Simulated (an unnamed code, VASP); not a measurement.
## One calculation of K3Rh, two programs

```
K Rh
1.0
     7.10249    0.00000    0.00000
    -3.55125    6.15094    0.00000
     0.00000    0.00000    5.70085
K Rh
6 2
Direct
  0.83300 0.66600 0.25000
  0.16700 0.83300 0.75000
  0.33400 0.16700 0.25000
  0.16700 0.33400 0.75000
  0.83300 0.16700 0.25000
  0.66600 0.83300 0.75000
  0.33333 0.66667 0.25000
  0.66667 0.33333 0.75000
```

Alike in both runs: task relaxation of cell and atoms; functional PBE; k mesh 3 × 3 × 4; occupations gaussian, width 0.1 eV; no spin polarisation.

|  | VASP | unnamed code |
| --- | --- | --- |
| version | VASP 6.6.1 | unnamed code |
| potentials or method | VASP PAW PBE potentials, release 64 (K_sv, Rh_pv) | scalar-relativistic, plane waves, PAW |
| plane-wave cutoff (eV) | 600 | 420 |
| valence electrons in the cell | 84 | 88 |

VASP gave:

```
gap on the k mesh at the Fermi level, each at its own relaxed structure (eV)  : none
relaxed volume (Å³/atom)                                                      : 37.75
relaxed length of the cell vector where the two differ most in proportion (Å) : 5.595
```

Problem. Estimate the unnamed code's values.

Solution. gap on the k mesh at the Fermi level, each at its own relaxed structure (eV): none; relaxed volume (Å³/atom): 37.59; relaxed length of the cell vector where the two differ most in proportion (Å): 5.619.

A gap of «none» marks a metal or a gap that the smearing closes. VASP's potentials hold 84 valence electrons a cell and the unnamed code's 88, so a difference there can come from the potentials and not from the codes.

Noted on VASP's run: the volume moved by over 15 %.

Run times:

- unnamed code: 56 s of wall time on 1 thread of an Intel Xeon Platinum 8488C (Sapphire Rapids), started by `dft run input.yaml --threads 1 --pin off --max-ram 2560MiB --backend cpu --events-out ev --progress --plain --runs-dir out`.

Each run was timed once on a shared host, so it is rough. The unnamed code's time covers its whole relaxation, of 7 steps. The unnamed code was a development build.
